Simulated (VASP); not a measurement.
# CoPtO2 (R-3m) in VASP: further runs

The runs below take CoPtO2 through single point, with PBEsol.

Everything below comes from runs of VASP 6.6.1. Logs are shortened: lines on timing, memory, paths and dates and some standing lists are left out, and cuts for length are marked.

## Step 1: The cell of the first run

The structure is trigonal, space group R-3m (No. 166). The conventional cell has a = 2.852 Å, b = 2.852 Å, c = 18.228 Å, α = 90.00°, β = 90.00°, γ = 120.00°. Co (site symmetry -3m) has 6 O at 1.92 Å within 2.5 Å. Within 2.7 Å of Pt (site symmetry -3m) lie 2 O at 2.05 Å. Within 2.6 Å of O (site symmetry 3m) lie 3 Co at 1.92 Å and 1 Pt at 2.05 Å and 3 O at 2.58 Å.

## Step 2: Single point, PBEsol (strain +0.015 along x and y, +0.030 along z)

INCAR

```
  PREC = Accurate
  ENCUT = 520
  EDIFF = 1E-6
  ISMEAR = 0
  SIGMA = 0.15
  LREAL = F
  LASPH = T
  NELM = 60
  ALGO = Normal
  ISIF = 2
  LWAVE = F
  LCHARG = F
  GGA = PS
  NBANDS = 24
```

KPOINTS

```
regular mesh
0
Gamma
  18 18 18
```

POSCAR

```
CoPtO2
1.0
    1.4261679347      0.8233984410      6.0758393641
   -1.4261679347      0.8233984410      6.0758393641
    0.0000000000     -1.6467968820      6.0758393641
Co Pt O
1 1 2
Direct
    0.5000000000      0.5000000000      0.5000000000
    0.0000000000      0.0000000000      0.0000000000
    0.8877632707      0.8877632707      0.8877632707
    0.1122367293      0.1122367293      0.1122367293
```

Potentials or basis: VASP PAW PBE potentials, release 64 (Co, Pt, O).

Command:

```
> cat potpaw_PBE.64/Co/POTCAR potpaw_PBE.64/Pt/POTCAR potpaw_PBE.64/O/POTCAR > POTCAR
> mpirun -np 1 vasp_std > vasp.out
```

OUTCAR:

```text
PREC = Accurate
   ENCUT = 520
   EDIFF = 1E-6
   ISMEAR = 0
   LREAL = F
   LASPH = T
   NELM = 60
   ISIF = 2
   GGA = PS

 ion  position               nearest neighbor table
   1  0.500  0.500  0.500-   4 1.92   3 1.92   4 1.92   4 1.92   3 1.92   3 1.92
   2  0.000  0.000  0.000-   3 2.05   4 2.05
   3  0.888  0.888  0.888-   1 1.92   1 1.92   1 1.92   2 2.05
   4  0.112  0.112  0.112-   1 1.92   1 1.92   1 1.92   2 2.05

  LATTYP: Found a trigonal (rhomboedric) cell.
 ALAT       =     6.2950586931
 COS(alpha) =     0.8973469722

  Lattice vectors:

 A1 = (   1.4261679347,   0.8233984410,   6.0758393641)
 A2 = (  -1.4261679347,   0.8233984410,   6.0758393641)
 A3 = (   0.0000000000,  -1.6467968820,   6.0758393641)

Analysis of symmetry for initial positions (statically):
=====================================================================
 Subroutine PRICEL returns:
 Original cell was already a primitive cell.

 Routine SETGRP: Setting up the symmetry group for a
 trigonal (rhombohedral) supercell.

 Subroutine GETGRP returns: Found 12 space group operations
 (whereof 12 operations were pure point group operations)
 out of a pool of 12 trial point group operations.

The static configuration has the point symmetry D_3d.

Analysis of symmetry for dynamics (positions and initial velocities):
=====================================================================
 Subroutine PRICEL returns:
 Original cell was already a primitive cell.

 Routine SETGRP: Setting up the symmetry group for a
 trigonal (rhombohedral) supercell.

 Subroutine GETGRP returns: Found 12 space group operations
 (whereof 12 operations were pure point group operations)
 out of a pool of 12 trial point group operations.

The dynamic configuration has the point symmetry D_3d.

 Subroutine INISYM returns: Found 12 space group operations
 (whereof 12 operations are pure point group operations),
 and found     1 'primitive' translations

----------------------------------------------------------------------------------------

                                     Primitive cell

  volume of cell :      42.8093

  direct lattice vectors                    reciprocal lattice vectors
     1.426167935  0.823398441  6.075839364     0.350589848  0.202413143  0.054862104
    -1.426167935  0.823398441  6.075839364    -0.350589848  0.202413143  0.054862104
     0.000000000 -1.646796882  6.075839364     0.000000000 -0.404826287  0.054862104

  length of vectors
     6.295058693  6.295058693  6.295058693     0.408526833  0.408526833  0.408526833

  position of ions in fractional coordinates (direct lattice)
     0.500000000  0.500000000  0.500000000
     0.000000000  0.000000000  0.000000000
     0.887763271  0.887763271  0.887763271
     0.112236729  0.112236729  0.112236729

  ion indices of the primitive-cell ions
   primitive index   ion index
                 1           1
                 2           2
                 3           3
                 4           4

----------------------------------------------------------------------------------------

 KPOINTS: regular mesh

Automatic generation of k-mesh.
 Grid dimensions read from file:
 generate k-points for:   18   18   18

 Generating k-lattice:

  Cartesian coordinates                     Fractional coordinates (reciprocal lattice)
     0.019477214  0.011245175  0.003047895     0.055555556  0.000000000  0.000000000
    -0.019477214  0.011245175  0.003047895     0.000000000  0.055555556  0.000000000
     0.000000000 -0.022490349  0.003047895     0.000000000  0.000000000  0.055555556

  Length of vectors
     0.022695935  0.022695935  0.022695935

  Shift w.r.t. Gamma in fractional coordinates (k-lattice)
     0.000000000  0.000000000  0.000000000

 Subroutine IBZKPT returns following result:
 ===========================================

 Found    580 irreducible k-points:

 Following reciprocal coordinates:
            Coordinates               Weight
  0.000000  0.000000  0.000000      1.000000
  0.055556 -0.000000 -0.000000      6.000000
  0.111111 -0.000000 -0.000000      6.000000
  0.166667 -0.000000 -0.000000      6.000000
  0.222222  0.000000 -0.000000      6.000000
  0.277778 -0.000000 -0.000000      6.000000
[... 16 lines left out ...]
 -0.277778  0.055556  0.000000     12.000000
 -0.222222  0.055556  0.000000     12.000000
 [... further k-points ...]
   k-points           NKPTS =    580   k-points in BZ     NKDIM =    580   number of bands    NBANDS=     24
   number of dos      NEDOS =    301   number of ions     NIONS =      4
   total plane-waves  NPLWV = 110592
   dimension x,y,z NGX =    48 NGY =   48 NGZ =   48
   dimension x,y,z NGXF=    96 NGYF=   96 NGZF=   96
   ions per type =               1   1   2
   NGX,Y,Z   is equivalent  to a cutoff of  12.68, 12.68, 12.68 a.u.
   NGXF,Y,Z  is equivalent  to a cutoff of  25.35, 25.35, 25.35 a.u.
 SYSTEM =  unknown system
[... 35 lines left out ...]
 Gauss-broadening in eV      SIGMA  =   0.15
  energy-cutoff  :      520.00
  volume of cell :       42.81
 maximum number of plane-waves:      1173
   NGX = 23   NGY = 23   NGZ = 23

 number of electron      30.9999999 magnetization

 Free energy of the ion-electron system (eV)
  ---------------------------------------------------
  ext. energy  EPLUGINS =         0.00000000
  ---------------------------------------------------
  free energy    TOTEN  =       -28.62039576 eV

  energy without entropy =      -28.60860381  energy(sigma->0) =      -28.61449979

 E-fermi :   7.8459     XC(G=0): -12.6864

 val. band max:        7.8186707701   @ k =  -0.3889  -0.3889   0.0556
 cond. band min:       7.8556826148   @ k =   0.4444   0.4444  -0.0000
 fundamental gap:      0.0370118447
 Fermi energy:         7.8458698270

 k-point     1 :       0.0000    0.0000    0.0000
  band No.  band energies     occupation
      1     -13.2112      2.00000
      2     -11.4522      2.00000
      3      -1.3753      2.00000
      4       1.1111      2.00000
      5       1.7248      2.00000
      6       1.7248      2.00000
[... 16 lines left out ...]
     23      23.5842      0.00000
     24      25.0853      0.00000

 k-point     2 :       0.0556   -0.0000   -0.0000
  band No.  band energies     occupation
      1     -13.1764      2.00000
      2     -11.4482      2.00000
      3      -1.3280      2.00000
      4       1.1967      2.00000
      5       1.6077      2.00000
      6       1.7410      2.00000
[... 16 lines left out ...]
     23      23.6517      0.00000
     24      24.6568      0.00000

 k-point     3 :       0.1111   -0.0000   -0.0000
  band No.  band energies     occupation
      1     -13.0749      2.00000
      2     -11.4364      2.00000
      3      -1.1923      2.00000
      4       1.3351      2.00000
      5       1.4439      2.00000
      6       1.7876      2.00000
[... 16 lines left out ...]
     23      23.6306      0.00000
     24      23.7727      0.00000

 k-point     4 :       0.1667   -0.0000   -0.0000
  band No.  band energies     occupation
      1     -12.9141      2.00000
      2     -11.4196      2.00000
      3      -0.9861      2.00000
      4       1.0343      2.00000
      5       1.7769      2.00000
      6       1.8589      2.00000
[... 16 lines left out ...]
     23      22.7122      0.00000
     24      23.0923      0.00000

 k-point     5 :       0.2222    0.0000   -0.0000
  band No.  band energies     occupation
      1     -12.7065      2.00000
      2     -11.4025      2.00000
      3      -0.7355      2.00000
      4       0.7581      2.00000
      5       1.9462      2.00000
      6       1.9834      2.00000
[... 451 lines left out ...]
 k-point    22 :      -0.3333    0.0556    0.0000
  band No.  band energies     occupation
      1     -12.1057      2.00000
      2     -11.3830      2.00000
      3      -0.1811      2.00000
      4       0.2527      2.00000
      5       1.3162      2.00000
      6       2.1283      2.00000
[... 16 lines left out ...]
     23      20.7454      0.00000
     24      22.1108      0.00000

 k-point    23 :      -0.2778    0.0556    0.0000
  band No.  band energies     occupation
      1     -12.3394      2.00000
      2     -11.3750      2.00000
      3      -0.3710      2.00000
      4       0.4364      2.00000
      5       1.5604      2.00000
      6       2.0749      2.00000
[... 16 lines left out ...]
     23      20.9363      0.00000
     24      22.3354      0.00000

 k-point    24 :      -0.2222    0.0556    0.0000
  band No.  band energies     occupation
      1     -12.5779      2.00000
      2     -11.3832      2.00000
      3      -0.6137      2.00000
      4       0.6361      2.00000
      5       1.8367      2.00000
      6       2.0573      2.00000
[... 16 lines left out ...]
     23      21.4235      0.00000
     24      21.6661      0.00000

 [... further k-points ...]

------------------------ aborting loop because EDIFF is reached ----------------------------------------

  FORCE on cell =-STRESS in cart. coord.  units (eV):
  Direction    XX          YY          ZZ          XY          YZ          ZX
  --------------------------------------------------------------------------------------
  -------------------------------------------------------------------------------------
  Total       -3.1264020     -3.1264020     -5.5262406      0.0000000     -0.0000000     -0.0000000
  in kB     -117.0084333   -117.0084333   -206.8245693      0.0000000     -0.0000000     -0.0000000
  external PRESSURE =    -146.9471453 kB  Pullay stress =       0.0000000 kB

 VOLUME and BASIS-vectors are now :
 -----------------------------------------------------------------------------
  energy-cutoff  :      520.00
  volume of cell :       42.81
      direct lattice vectors                 reciprocal lattice vectors
     1.426167935  0.823398441  6.075839364     0.350589848  0.202413143  0.054862104
    -1.426167935  0.823398441  6.075839364    -0.350589848  0.202413143  0.054862104
     0.000000000 -1.646796882  6.075839364     0.000000000 -0.404826287  0.054862104

 POSITION                                       TOTAL-FORCE (eV/Angst)
 -----------------------------------------------------------------------------------
      0.00000      0.00000      9.11376         0.000000     -0.000000     -0.000000
      0.00000      0.00000      0.00000        -0.000000     -0.000000     -0.000000
      0.00000      0.00000     16.18172        -0.000000      0.000000      0.012687
      0.00000      0.00000      2.04580        -0.000000     -0.000000     -0.012687
 -----------------------------------------------------------------------------------
    total drift:                               -0.000000     -0.000000      0.000000

  FREE ENERGIE OF THE ION-ELECTRON SYSTEM (eV)
  ---------------------------------------------------
  free  energy   TOTEN  =       -28.6203957592 eV

  energy  without entropy=      -28.6086038143  energy(sigma->0) =      -28.61449979
```

It took 17 min on 1 thread of Intel Xeon 6975P-C (Granite Rapids), shared host; peak memory 0.82 GiB.

Results:

| Item | Value |
| --- | --- |
| Free energy | -28.6204 eV |
| Pressure | -14.7 GPa |
| Largest force | 0.013 eV/Å |
| Band gap on the k mesh | zero (an odd number of electrons rules out a gap without spin polarisation) |

Forces on the atoms (eV/Å):
```
Co   0.000  0.000  0.000
Pt   0.000  0.000  0.000
O    0.000  0.000  0.013
O    0.000  0.000 -0.013
```

Levels at points of the mesh, in eV from the Fermi level:
```csv
k point,band 14,band 15,band 16,band 17,band 18,band 19
"(0.00, 0.00, 0.00)",-1.47,-1.47,-1.41,1.76,1.76,2.37
"(0.50, 0.00, 0.00)",-0.82,0.09,0.97,1.13,1.27,2.48
"(0.50, 0.50, 0.00)",-0.86,0.06,0.09,1.65,2.09,2.50
"(0.50, 0.50, 0.50)",-0.76,-0.69,-0.69,1.38,1.38,3.54
```

Caveat: the cell differs from its parent crystal (strain +0.015 along x and y, +0.030 along z); the stress differs along the axes, from -21 to -12 GPa; the PAW data sets were made with another functional, which shifts forces and pressure a little; spin-orbit coupling is left out, which moves the levels of the heavy elements; an odd number of electrons without spin polarisation forces a metal; a magnetic or distorted state may lie lower; the run has no spin polarisation; semilocal functionals often make such compounds metallic where correlation or magnetic order opens a gap, which also shifts bond lengths.

## Step 3: Single point, PBEsol (strain +0.030 along x and y, +0.015 along z)

INCAR

```
SYSTEM = CoPtO2
PREC     = Accurate       ! precision mode
ENCUT    = 520            ! plane-wave cutoff, eV
EDIFF    = 1E-6           ! SCF threshold, eV
ISMEAR   = 0              ! smearing method
SIGMA    = 0.15           ! smearing width, eV
LREAL    = .FALSE.        ! projectors in reciprocal space
LASPH    = .TRUE.         ! aspherical terms in the spheres
NELM     = 60             ! most SCF steps
ALGO     = Normal         ! electronic algorithm
ISIF     = 2              ! what is computed and relaxed
LWAVE    = .FALSE.        ! write WAVECAR
LCHARG   = .TRUE.         ! write CHGCAR
GGA      = PS             ! functional
LELF     = .TRUE.         ! ELF
LVHAR    = .TRUE.       
NBANDS   = 24             ! bands
```

KPOINTS

```
Automatic mesh
0
G
  18 18 18
  0 0 0
```

POSCAR

```
CoPtO2
1.0
    1.4472443081      0.8355668909      5.9873562665
   -1.4472443081      0.8355668909      5.9873562665
    0.0000000000     -1.6711337818      5.9873562665
Co Pt O
1 1 2
Direct
    0.5000000000      0.5000000000      0.5000000000
    0.0000000000      0.0000000000      0.0000000000
    0.8877632707      0.8877632707      0.8877632707
    0.1122367293      0.1122367293      0.1122367293
```

Potentials or basis: VASP PAW PBE potentials, release 64 (Co, Pt, O).

Command:

```
> cat potpaw_PBE.64/Co/POTCAR potpaw_PBE.64/Pt/POTCAR potpaw_PBE.64/O/POTCAR > POTCAR
> mpirun -np 1 vasp_std > vasp.out
```

Run time: 17 min. Hardware: 1 thread of Intel Xeon 6975P-C (Granite Rapids), shared host; peak memory 0.83 GiB.

Results (log left out):

* Free energy: -28.5824 eV
* Pressure: -16.2 GPa
* Largest force: 0.256 eV/Å
* Band gap on the k mesh: zero (an odd number of electrons rules out a gap without spin polarisation)

Forces on the atoms (eV/Å):
```
Co   0.000  0.000  0.000
Pt   0.000  0.000  0.000
O    0.000  0.000 -0.256
O    0.000  0.000  0.256
```

Stress tensor (GPa, compression positive):
```
-16.37   0.00   0.00
  0.00 -16.37   0.00
  0.00   0.00 -15.85
```

Levels at points of the mesh, in eV from the Fermi level:
```
           k point  band 13  band 14  band 15  band 16  band 17  band 18  band 19  band 20
(0.00, 0.00, 0.00)    -1.68    -1.43    -1.43    -1.22     1.82     1.82     2.68     5.46
(0.50, 0.00, 0.00)    -1.01    -0.80     0.02     0.93     1.26     1.27     2.58     6.70
(0.50, 0.50, 0.00)    -1.00    -0.85     0.02     0.12     1.69     2.08     2.60     7.35
(0.50, 0.50, 0.50)    -1.56    -0.65    -0.60    -0.60     1.39     1.39     4.00     4.39
```

Caveat: the cell differs from its parent crystal (strain +0.030 along x and y, +0.015 along z); the cell stands under tension; the PAW data sets were made with another functional, which shifts forces and pressure a little; spin-orbit coupling is left out, which moves the levels of the heavy elements; an odd number of electrons without spin polarisation forces a metal; a magnetic or distorted state may lie lower; the run has no spin polarisation; semilocal functionals often make such compounds metallic where correlation or magnetic order opens a gap, which also shifts bond lengths. Spin polarisation is off, so any magnetic state and its effect on volume and gap are missing.

## Step 4: Single point, PBEsol (strain +0.030 along x and y, +0.030 along z)

INCAR

```
PREC = Accurate
ENCUT = 520
EDIFF = 1E-6
ISMEAR = 0
SIGMA = 0.15
LREAL = False
LASPH = True
NELM = 60
ALGO = Normal
ISIF = 2
LWAVE = False
LCHARG = False
GGA = PS
NBANDS = 24
```

KPOINTS

```
Automatic mesh
0
Gamma
  18 18 18
```

POSCAR

```
CoPtO2
1.0
    1.4472443081      0.8355668909      6.0758393641
   -1.4472443081      0.8355668909      6.0758393641
    0.0000000000     -1.6711337818      6.0758393641
Co Pt O
1 1 2
Direct
    0.5000000000      0.5000000000      0.5000000000
    0.0000000000      0.0000000000      0.0000000000
    0.8877632707      0.8877632707      0.8877632707
    0.1122367293      0.1122367293      0.1122367293
```

Command:

```
> cat potpaw_PBE.64/Co/POTCAR potpaw_PBE.64/Pt/POTCAR potpaw_PBE.64/O/POTCAR > POTCAR
> mpirun -np 1 vasp_std > vasp.out
```

Wall time 18 min (1 thread of Intel Xeon 6975P-C (Granite Rapids), shared host); peak memory 0.83 GiB.

Results (log left out):

```yaml
Free_energy: -28.5041 eV
Pressure: -19.6 GPa
Largest_force: 0.147 eV/Å
Band_gap_on_the_k_mesh: zero (an odd number of electrons rules out a gap without spin polarisation)
```

Forces in eV/Å, atoms in the order of the input:
```
Co   0.000  0.000  0.000
Pt   0.000  0.000  0.000
O    0.000  0.000 -0.147
O    0.000  0.000  0.147
```

Stress tensor (GPa, compression positive):
```
-17.74   0.00   0.00
  0.00 -17.74   0.00
  0.00   0.00 -23.37
```

Levels at points of the mesh, in eV from the Fermi level:
| k point | band 12 | band 13 | band 14 | band 15 | band 16 | band 17 | band 18 | band 19 | band 20 | band 21 |
| --- | --- | --- | --- | --- | --- | --- | --- | --- | --- | --- |
| (0.00, 0.00, 0.00) | -1.63 | -1.63 | -1.40 | -1.40 | -1.25 | 1.75 | 1.75 | 2.42 | 5.48 | 8.40 |
| (0.50, 0.00, 0.00) | -1.25 | -0.98 | -0.77 | 0.05 | 0.92 | 1.15 | 1.25 | 2.57 | 6.55 | 9.73 |
| (0.50, 0.50, 0.00) | -1.54 | -0.97 | -0.81 | 0.05 | 0.06 | 1.64 | 2.02 | 2.59 | 7.15 | 8.86 |
| (0.50, 0.50, 0.50) | -1.54 | -1.54 | -0.66 | -0.62 | -0.62 | 1.37 | 1.37 | 3.68 | 4.34 | 8.47 |

Caveat: the cell differs from its parent crystal (strain +0.030 along x and y, +0.030 along z); the stress differs along the axes, from -23 to -18 GPa; the PAW data sets were made with another functional, which shifts forces and pressure a little; spin-orbit coupling is left out, which moves the levels of the heavy elements; an odd number of electrons without spin polarisation forces a metal; a magnetic or distorted state may lie lower; the run has no spin polarisation; semilocal functionals often make such compounds metallic where correlation or magnetic order opens a gap, which also shifts bond lengths. Spin polarisation is off, so any magnetic state and its effect on volume and gap are missing.

## Step 5: Overview

| cell | gap on the mesh (eV) | pressure (GPa) | largest force (eV/Å) |
| --- | --- | --- | --- |
| a = 6.295 Å, angles 26.2°, 4 atoms | none | -14.7 | 0.01 |
| a = 6.216 Å, angles 26.9°, 4 atoms | none | -16.2 | 0.26 |
| a = 6.301 Å, angles 26.6°, 4 atoms | none | -19.6 | 0.15 |

Alike in all rows: task single point; level PBEsol; potentials or basis VASP PAW PBE potentials, release 64 (Co, Pt, O); no spin polarisation; k mesh 18 × 18 × 18; cutoff (eV) 520; smearing gaussian 0.15 eV.

Caveats: the PAW data sets were made with another functional, which shifts forces and pressure a little; spin-orbit coupling is left out, which moves the levels of the heavy elements; an odd number of electrons without spin polarisation forces a metal; a magnetic or distorted state may lie lower; the run has no spin polarisation; semilocal functionals often make such compounds metallic where correlation or magnetic order opens a gap, which also shifts bond lengths; the stress differs along the axes, from -21 to -12 GPa (at least some runs).

Total energies depend on the potentials used, so only differences within one code and one set of settings carry meaning.

The gap in the log of VASP goes by the Fermi energy; the results here count the filled bands.